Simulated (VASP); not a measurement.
Wanted: the native input for a VASP 6.6.1 run.

```
Task                   : single point
Functional             : PBE
Potentials or basis    : VASP PAW PBE potentials, release 64 (Ga_d, N)
Cutoff                 : 520 eV
k mesh                 : 10 × 10 × 10
Occupations            : gaussian, width 0.05 eV
Spin                   : no spin polarisation
Dipole correction      : no
Further INCAR settings : ALGO = Normal; EDIFF = 1e-06; NBANDS = 16
```

The structure of GaN lies in POSCAR:

```
GaN
1.0
    0.1267594092      2.2535006075      2.2535006075
    2.2535006075      0.1267594092      2.2535006075
    2.3802600167      2.3802600167      0.0000000000
Ga N
1 1
Direct
    0.0000000000      0.0000000000      0.0000000000
    0.7500000000      0.7500000000      0.7500000000
```

This cell differs from its parent crystal: strain +0.1125 x Voigt [0, 0, 0, 0, 0, 1].

The input as run:

INCAR

```
PREC = Accurate ; ENCUT = 520
EDIFF = 1E-6 ; ISMEAR = 0
SIGMA = 0.05 ; LREAL = False
LASPH = True ; NELM = 60
ALGO = Normal ; ISIF = 2
LWAVE = False ; LCHARG = True
GGA = PE ; LELF = True
LVHAR = True ; NBANDS = 16
```

KPOINTS

```
regular mesh
0
Gamma
  10 10 10
```

Potentials or basis: VASP PAW PBE potentials, release 64 (Ga_d, N).

Command:

```console
$ cat potpaw_PBE.64/Ga_d/POTCAR potpaw_PBE.64/N/POTCAR > POTCAR
$ mpirun -np 1 vasp_std > vasp.out
```

It gave:

* Pressure: 8.3 GPa
* Largest force: 1.001 eV/Å
* Band gap on the k mesh: 1.27 eV, direct

Caveat: the cell differs from its parent crystal (strain +0.1125 x Voigt [0, 0, 0, 0, 0, 1]); forces of over 1 eV/Å act on the atoms, so gaps and moduli don't describe the material at rest.

Run time: 47 s on 1 thread of Intel Xeon 6975P-C, with other jobs on the host, peak memory 0.19 GiB.
